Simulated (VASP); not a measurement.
# NdHf (P4/nmm) in VASP: notebook

The runs below take NdHf through relaxation of shape and atoms at fixed volume, relaxation of cell and atoms, with PBE.

All numbers are computed with VASP 6.6.1; they aren't measurements. Logs are shortened: lines on timing, memory, paths and dates and some standing lists are left out, and cuts for length are marked.

## 1. The cell of the first run

Symmetry: P4/nmm, No. 129, tetragonal system. Conventional cell: a = 3.231 Å, b = 3.231 Å, c = 9.791 Å, α = 90.00°, β = 90.00°, γ = 90.00°. Nd (site symmetry 4mm) has 12 Nd at 3.23 to 4.57 Å and 5 Hf at 3.35 to 4.47 Å within 4.6 Å. Within 4.0 Å of Hf (site symmetry 4mm) lie 8 Hf at 3.05 to 3.23 Å and 4 Nd at 3.35 Å.

## 2. Relaxation of shape and atoms at fixed volume, PBE (25.56 Å³/atom)

INCAR reads:

```
SYSTEM = NdHf
ALGO = Normal
EDIFF = 1E-7
EDIFFG = -0.01
ENCUT = 500
GGA = PE
GGA_COMPAT = .FALSE.
IBRION = 2
ISIF = 4
ISMEAR = 0
LASPH = .TRUE.
LCHARG = .FALSE.
LMAXMIX = 6
LREAL = .FALSE.
LWAVE = .FALSE.
NELM = 200
NELMIN = 4
NSW = 50
PREC = Accurate
SIGMA = 0.1
```

KPOINTS reads:

```
k-points
0
G
  10 10 4
  0 0 0
```

POSCAR reads:

```
NdHf
1.0
    3.2314726408      0.0000000000      0.0000000000
    0.0000000000      3.2314726408      0.0000000000
    0.0000000000      0.0000000000      9.7911509298
Nd Hf
2 2
Direct
    0.0000000000      0.5000000000      0.1462541787
    0.5000000000      0.0000000000      0.8537458213
    0.0000000000      0.5000000000      0.6029258637
    0.5000000000      0.0000000000      0.3970741363
```

Potentials or basis: VASP PAW PBE potentials, release 64 (Nd_3, Hf_pv), 4f in core.

Started as:

```sh
$ cat potpaw_PBE.64/Nd_3/POTCAR potpaw_PBE.64/Hf_pv/POTCAR > POTCAR
$ mpirun -np 1 vasp_std > vasp.out
```

OUTCAR:

```text
SYSTEM = NdHf
   EDIFF = 1E-7
   EDIFFG = -0.01
   ENCUT = 500
   GGA = PE
   IBRION = 2
   ISIF = 4
   ISMEAR = 0
   LASPH = .TRUE.
   LREAL = .FALSE.
   NELM = 200
   NELMIN = 4
   NSW = 50
   PREC = Accurate

 ion  position               nearest neighbor table
   1  0.000  0.500  0.146-   4 3.35   4 3.35   4 3.35   4 3.35   2 3.66   2 3.66   2 3.66   2 3.66

   2  0.500  0.000  0.854-   3 3.35   3 3.35   3 3.35   3 3.35   1 3.66   1 3.66   1 3.66   1 3.66

   3  0.000  0.500  0.603-   4 3.05   4 3.05   4 3.05   4 3.05   2 3.35   2 3.35   2 3.35   2 3.35

   4  0.500  0.000  0.397-   3 3.05   3 3.05   3 3.05   3 3.05   1 3.35   1 3.35   1 3.35   1 3.35

  LATTYP: Found a simple tetragonal cell.
 ALAT       =     3.2314726408
 C/A-ratio  =     3.0299346515

  Lattice vectors:

 A1 = (   3.2314726408,   0.0000000000,   0.0000000000)
 A2 = (   0.0000000000,   3.2314726408,   0.0000000000)
 A3 = (   0.0000000000,   0.0000000000,   9.7911509298)

Analysis of symmetry for initial positions (statically):
=====================================================================
 Subroutine PRICEL returns:
 Original cell was already a primitive cell.

 Routine SETGRP: Setting up the symmetry group for a
 simple tetragonal supercell.

 Subroutine GETGRP returns: Found 16 space group operations
 (whereof  8 operations were pure point group operations)
 out of a pool of 16 trial point group operations.

The static configuration has the point symmetry D_2d.
 The point group associated with its full space group is D_4h.

Analysis of symmetry for dynamics (positions and initial velocities):
=====================================================================
 Subroutine PRICEL returns:
 Original cell was already a primitive cell.

 Routine SETGRP: Setting up the symmetry group for a
 simple tetragonal supercell.

 Subroutine GETGRP returns: Found 16 space group operations
 (whereof  8 operations were pure point group operations)
 out of a pool of 16 trial point group operations.

The dynamic configuration has the point symmetry D_2d.
 The point group associated with its full space group is D_4h.

 Subroutine INISYM returns: Found 16 space group operations
 (whereof  8 operations are pure point group operations),
 and found     1 'primitive' translations

----------------------------------------------------------------------------------------

                                     Primitive cell

  volume of cell :     102.2433

  direct lattice vectors                    reciprocal lattice vectors
     3.231472641  0.000000000  0.000000000     0.309456434  0.000000000  0.000000000
     0.000000000  3.231472641  0.000000000     0.000000000  0.309456434  0.000000000
     0.000000000  0.000000000  9.791150930     0.000000000  0.000000000  0.102133039

  length of vectors
     3.231472641  3.231472641  9.791150930     0.309456434  0.309456434  0.102133039

  position of ions in fractional coordinates (direct lattice)
     0.000000000  0.500000000  0.146254179
     0.500000000  0.000000000  0.853745821
     0.000000000  0.500000000  0.602925864
     0.500000000  0.000000000  0.397074136

  ion indices of the primitive-cell ions
   primitive index   ion index
                 1           1
                 2           2
                 3           3
                 4           4

----------------------------------------------------------------------------------------

 KPOINTS: k-points

Automatic generation of k-mesh.
 Grid dimensions read from file:
 generate k-points for:   10   10    4

 Generating k-lattice:

  Cartesian coordinates                     Fractional coordinates (reciprocal lattice)
     0.030945643  0.000000000  0.000000000     0.100000000  0.000000000  0.000000000
     0.000000000  0.030945643  0.000000000     0.000000000  0.100000000  0.000000000
     0.000000000  0.000000000  0.025533260     0.000000000  0.000000000  0.250000000

  Length of vectors
     0.030945643  0.030945643  0.025533260

  Shift w.r.t. Gamma in fractional coordinates (k-lattice)
     0.000000000  0.000000000  0.000000000

 Subroutine IBZKPT returns following result:
 ===========================================

 Found     63 irreducible k-points:

 Following reciprocal coordinates:
            Coordinates               Weight
  0.000000  0.000000  0.000000      1.000000
  0.100000  0.000000  0.000000      4.000000
  0.200000  0.000000  0.000000      4.000000
  0.300000  0.000000  0.000000      4.000000
  0.400000  0.000000  0.000000      4.000000
  0.500000  0.000000  0.000000      2.000000
[... 16 lines left out ...]
  0.100000  0.000000  0.250000      8.000000
  0.200000  0.000000  0.250000      8.000000
 [... further k-points ...]
   k-points           NKPTS =     63   k-points in BZ     NKDIM =     63   number of bands    NBANDS=     25
   number of dos      NEDOS =    301   number of ions     NIONS =      4
   total plane-waves  NPLWV =  41472
   dimension x,y,z NGX =    24 NGY =   24 NGZ =   72
   dimension x,y,z NGXF=    48 NGYF=   48 NGZF=  144
   ions per type =               2   2
   NGX,Y,Z   is equivalent  to a cutoff of  12.35, 12.35, 12.23 a.u.
   NGXF,Y,Z  is equivalent  to a cutoff of  24.69, 24.69, 24.45 a.u.
 SYSTEM =  NdHf
   PREC   = accura    normal or accurate (medium, high low for compatibility)
   ISTART =      0    job   : 0-new  1-cont  2-samecut
   ICHARG =      2    charge: 1-file 2-atom 10-const
   ISPIN  =      1    spin polarized calculation?
   LNONCOLLINEAR =      F non collinear calculations
   LSORBIT =      F    spin-orbit coupling
   LASPH  =      T    aspherical Exc in radial PAW
   ENCUT  =  500.0 eV  36.75 Ry    6.06 a.u.   5.89  5.89 17.85*2*pi/ulx,y,z
   NELM   =    200;   NELMIN=  4; NELMDL= -5     # of ELM steps
   EDIFF  = 0.1E-06   stopping-criterion for ELM
   LREAL  =      F    real-space projection
   EDIFFG = -.1E-01   stopping-criterion for IOM
   NSW    =     50    number of steps for IOM
   IBRION =      2    ionic relax: 0-MD 1-quasi-New 2-CG
   NFREE  =      1    steps in history (QN), initial steepest desc. (CG)
   ISIF   =      4    stress and relaxation
   ISYM   =      2    0-nonsym 1-usesym 2-fastsym
   POTIM  = 0.5000    time-step for ionic-motion
   TEBEG  =    0.0;   TEEND  =   0.0 temperature during run
   PSTRESS=    0.0 pullay stress
   NELECT =      42.0000    total number of electrons
   NUPDOWN=      -1.0000    fix difference up-down
   EMIN   =  10.00;   EMAX   =-10.00  energy-range for DOS
   EFERMI =   0.00;   METHOD = LEGACY
   ISMEAR =     0;   SIGMA  =   0.10  broadening in eV -4-tet -1-fermi 0-gaus
   EFERMI_NEDOS =   21; number of points for ismear=-14 and -15
   IALGO  =     38    algorithm
   IMIX   =      4    mixing-type and parameters
     AMIX     =   0.40;   BMIX     =  1.00
     AMIX_MAG =   1.60;   BMIX_MAG =  1.00
  volume/ion in A,a.u.               =      25.56       172.49
  Fermi-wavevector in a.u.,A,eV,Ry     =   1.216969  2.299739 20.150429  1.481015
  Thomas-Fermi vector in A             =   2.352306
   LORBIT       =      0    0 simple, 1 ext, 2 COOP (PROOUT), +10 PAW based schemes
   GGA     = PE    functional components
   LHFCALC =     F    Hartree Fock is set to
   AEXX    =    0.0000 exact exchange contribution
   IVDW    =     0    specifies the selected vdW correction
   LEPSILON=     F    determine dielectric tensor
   LRPA    =     F    only Hartree local field effects (RPA)
 conjugate gradient relaxation of ions
 non-spin polarized calculation
 Gauss-broadening in eV      SIGMA  =   0.10
  energy-cutoff  :      500.00
  volume of cell :      102.24
 maximum number of plane-waves:      2648
 NGX is ok and might be reduce to    24

--------------------------------------- Ionic step        1  -------------------------------------------

 number of electron      42.0000004 magnetization

 Free energy of the ion-electron system (eV)
  ---------------------------------------------------
  ext. energy  EPLUGINS =         0.00000000
  ---------------------------------------------------
  free energy    TOTEN  =       -28.52112146 eV

  energy without entropy =      -28.49294104  energy(sigma->0) =      -28.50703125

------------------------ aborting loop because EDIFF is reached ----------------------------------------

  FORCE on cell =-STRESS in cart. coord.  units (eV):
  Direction    XX          YY          ZZ          XY          YZ          ZX
  --------------------------------------------------------------------------------------
  -------------------------------------------------------------------------------------
  Total        3.8903758      3.8903758      3.9294761      0.0000000      0.0000000      0.0000000
  in kB       60.9631542     60.9631542     61.5758650      0.0000000      0.0000000      0.0000000
  external PRESSURE =      61.1673912 kB  Pullay stress =       0.0000000 kB

 VOLUME and BASIS-vectors are now :
 -----------------------------------------------------------------------------
  energy-cutoff  :      500.00
  volume of cell :      102.24
      direct lattice vectors                 reciprocal lattice vectors
     3.231472641  0.000000000  0.000000000     0.309456434  0.000000000  0.000000000
     0.000000000  3.231472641  0.000000000     0.000000000  0.309456434  0.000000000
     0.000000000  0.000000000  9.791150930     0.000000000  0.000000000  0.102133039
[... 115 lines left out ...]
 POSITION                                       TOTAL-FORCE (eV/Angst)
 -----------------------------------------------------------------------------------
     -0.00000      1.61485      1.41509         0.000000      0.000000     -0.005962
      1.61485      0.00000      8.38676        -0.000000      0.000000      0.005962
     -0.00000      1.61485      5.91521         0.000000      0.000000     -0.009951
      1.61485      0.00000      3.88664        -0.000000      0.000000      0.009951
 -----------------------------------------------------------------------------------
    total drift:                                0.000000      0.000000     -0.000000

  FREE ENERGIE OF THE ION-ELECTRON SYSTEM (eV)
  ---------------------------------------------------
  free  energy   TOTEN  =       -28.5233475168 eV

  energy  without entropy=      -28.4957139177  energy(sigma->0) =      -28.50953072

--------------------------------------- Ionic step        5  -------------------------------------------

 number of electron      42.0000005 magnetization

 Free energy of the ion-electron system (eV)
  ---------------------------------------------------
  ext. energy  EPLUGINS =         0.00000000
  ---------------------------------------------------
  free energy    TOTEN  =       -28.52344294 eV

  energy without entropy =      -28.49596750  energy(sigma->0) =      -28.50970522

 E-fermi :   4.6228     XC(G=0): -10.8572

 val. band max:        4.6209865716   @ k =   0.2000   0.2000   0.0000
 cond. band min:       4.6287936900   @ k =   0.3000   0.3000   0.2500
 fundamental gap:      0.0078071184
 Fermi energy:         4.6228042787

 k-point     1 :       0.0000    0.0000    0.0000
  band No.  band energies     occupation
      1     -32.9700      2.00000
      2     -32.8735      2.00000
      3     -26.1156      2.00000
      4     -25.8188      2.00000
      5     -25.8188      2.00000
      6     -25.6751      2.00000
[... 17 lines left out ...]
     24       5.8049      0.00000
     25       6.1761      0.00000
[... 621 lines left out ...]
      3     -26.1097      2.00000
      4     -25.9844      2.00000
      5     -25.7859      2.00000
      6     -25.6842      2.00000
[... 17 lines left out ...]
     24       5.6627      0.00000
     25       6.0503      0.00000

 [... further k-points ...]
[... 5 lines left out ...]
  --------------------------------------------------------------------------------------
  -------------------------------------------------------------------------------------
  Total        3.7924729      3.7924729      3.7475431      0.0000000      0.0000000     -0.0000000
  in kB       59.4289914     59.4289914     58.7249297      0.0000000      0.0000000     -0.0000000
  external PRESSURE =      59.1943041 kB  Pullay stress =       0.0000000 kB

 VOLUME and BASIS-vectors are now :
 -----------------------------------------------------------------------------
  energy-cutoff  :      500.00
  volume of cell :      102.24
      direct lattice vectors                 reciprocal lattice vectors
     3.231597529  0.000000000  0.000000000     0.309444475  0.000000000  0.000000000
     0.000000000  3.231597529  0.000000000     0.000000000  0.309444475  0.000000000
    -0.000000000  0.000000000  9.790394170    -0.000000000  0.000000000  0.102140934

 POSITION                                       TOTAL-FORCE (eV/Angst)
 -----------------------------------------------------------------------------------
      3.23160      1.61580      1.41243         0.000000      0.000000     -0.000768
      1.61580      0.00000      8.37796        -0.000000     -0.000000      0.000768
     -0.00000      1.61580      5.90775        -0.000000     -0.000000      0.001872
      1.61580      0.00000      3.88265         0.000000     -0.000000     -0.001872
 -----------------------------------------------------------------------------------
    total drift:                                0.000000     -0.000000      0.000000

  FREE ENERGIE OF THE ION-ELECTRON SYSTEM (eV)
  ---------------------------------------------------
  free  energy   TOTEN  =       -28.5234429418 eV

  energy  without entropy=      -28.4959675007  energy(sigma->0) =      -28.50970522

 reached required accuracy - stopping structural energy minimisation
```

It took 3.9 min on 1 thread of Intel Xeon Platinum 8559C (Emerald Rapids), shared host; peak memory 0.3 GiB.

Results:

```
Free energy               : -28.5234 eV
Energy gained by relaxing : 0.6 meV/atom
Ionic steps               : 5
Pressure after relaxing   : 5.9 GPa
Band gap on the k mesh    : zero (bands 21 and 22 overlap by 1.85 eV)
```

The path:
| step | energy change (eV) | largest force (eV/Å) | pressure (GPa) | volume (Å³) |
| --- | --- | --- | --- | --- |
| 1 | 0.0000 | 0.1101 | 6.12 | 102.24 |
| 2 | -0.0011 | 0.0802 | 6.06 | 102.24 |
| 3 | -0.0022 | 0.0158 | 5.90 | 102.24 |
| 4 | -0.0022 | 0.0100 | 5.92 | 102.24 |
| 5 | -0.0023 | 0.0019 | 5.92 | 102.24 |

Final structure:
```
Nd Hf
1.0
     3.23160    0.00000    0.00000
     0.00000    3.23160    0.00000
     0.00000    0.00000    9.79039
Nd Hf
2 2
Direct
  0.00000 0.50000 0.14427
  0.50000 0.00000 0.85573
  0.00000 0.50000 0.60342
  0.50000 0.00000 0.39658
```

Levels at points of the mesh, in eV from the Fermi level:
```csv
k point,band 19,band 20,band 21,band 22,band 23,band 24
"(0.00, 0.00, 0.00)",-2.04,-0.74,-0.68,1.11,1.12,1.18
"(0.50, 0.00, 0.00)",-0.43,-0.43,0.17,0.17,1.19,1.19
"(0.50, 0.50, 0.00)",-1.76,-1.76,-0.13,-0.13,-0.06,-0.06
"(0.00, 0.00, 0.50)",-1.94,-1.30,0.05,0.87,1.50,1.68
"(0.50, 0.00, 0.50)",0.18,0.18,0.31,0.31,0.97,0.97
"(0.50, 0.50, 0.50)",-1.50,-1.50,-1.42,-1.42,1.34,1.34
```

Caveat: spin-orbit coupling is left out, which moves the levels of the heavy elements; the 4f electrons are frozen in the core, so they carry no moment and show no levels.

## 3. Relaxation of shape and atoms at fixed volume, PBE (26.40 Å³/atom)

This run uses another cell than the first one, of 26.40 Å³/atom.

INCAR reads:

```
SYSTEM = NdHf
PREC = Accurate
ENCUT = 500
EDIFF = 1E-7
ISMEAR = 0
SIGMA = 0.1
LREAL = .False.
LASPH = .True.
NELM = 200
ALGO = Normal
ISIF = 4
LWAVE = .False.
LCHARG = .False.
GGA = PE
IBRION = 2
NSW = 50
EDIFFG = -0.01
GGA_COMPAT = .False.
NELMIN = 4
LMAXMIX = 6
```

KPOINTS reads:

```
regular mesh
0
Gamma
  10 10 4
  0 0 0
```

POSCAR reads:

```
NdHf
1.0
    3.2511198450      0.0000000000      0.0000000000
    0.0000000000      3.2511198450      0.0000000000
    0.0000000000      0.0000000000      9.9920641842
Nd Hf
2 2
Direct
    0.0000000000      0.5000000000      0.1483065235
    0.5000000000      0.0000000000      0.8516934765
    0.0000000000      0.5000000000      0.6012020156
    0.5000000000      0.0000000000      0.3987979844
```

Potentials or basis: VASP PAW PBE potentials, release 64 (Nd_3, Hf_pv), 4f in core.

Started as:

```sh
$ cat potpaw_PBE.64/Nd_3/POTCAR potpaw_PBE.64/Hf_pv/POTCAR > POTCAR
$ mpirun -np 1 vasp_std > vasp.out
```

Run time: 5 min. Hardware: 1 thread of Intel Xeon Platinum 8559C (Emerald Rapids), shared host; peak memory 0.3 GiB.

It converged, with:

| Item | Value |
| --- | --- |
| Free energy | -28.6246 eV |
| Energy gained by relaxing | 0.7 meV/atom |
| Ionic steps | 5 |
| Pressure after relaxing | 3.8 GPa |
| Largest force after relaxing | 0.004 eV/Å |
| Band gap on the k mesh | zero (bands 21 and 22 overlap by 1.70 eV) |

Forces on the atoms (eV/Å):
```
Nd   0.000  0.000  0.003
Nd   0.000  0.000 -0.003
Hf   0.000  0.000  0.004
Hf   0.000  0.000 -0.004
```

The path:
```
step  energy change (eV)  largest force (eV/Å)  pressure (GPa)  volume (Å³)
   1              0.0000                0.1031            4.01       105.61
   2             -0.0010                0.0807            3.95       105.61
   3             -0.0026                0.0119            3.79       105.61
   4             -0.0026                0.0093            3.76       105.61
   5             -0.0027                0.0040            3.75       105.61
```

Final structure:
```
CELL_PARAMETERS angstrom
3.25675 0.00000 0.00000
0.00000 3.25675 0.00000
0.00000 0.00000 9.95755
ATOMIC_POSITIONS crystal
Nd 0.00000 0.50000 0.14595
Nd 0.50000 0.00000 0.85405
Hf 0.00000 0.50000 0.60184
Hf 0.50000 0.00000 0.39816
```

Levels at points of the mesh, in eV from the Fermi level:
```csv
k point,band 17,band 18,band 19,band 20,band 21,band 22,band 23,band 24,band 25
"(0.00, 0.00, 0.00)",-2.82,-2.45,-1.95,-0.68,-0.63,0.98,1.07,1.15,1.55
"(0.50, 0.00, 0.00)",-1.40,-1.40,-0.46,-0.46,0.20,0.20,1.18,1.18,1.23
"(0.50, 0.50, 0.00)",-1.84,-1.84,-1.71,-1.71,-0.12,-0.12,-0.06,-0.06,2.56
"(0.00, 0.00, 0.50)",-2.65,-2.21,-1.87,-1.19,0.02,0.90,1.24,1.65,1.65
"(0.50, 0.00, 0.50)",-1.75,-1.75,0.13,0.13,0.28,0.28,0.97,0.97,1.28
"(0.50, 0.50, 0.50)",-2.16,-2.16,-1.45,-1.45,-1.30,-1.30,1.26,1.26,2.69
```

Caveat: spin-orbit coupling is left out, which moves the levels of the heavy elements; the 4f electrons are frozen in the core, so they carry no moment and show no levels. Spin polarisation is off, so any magnetic state and its effect on volume and gap are missing.

(Continued in part 2 of 2.)
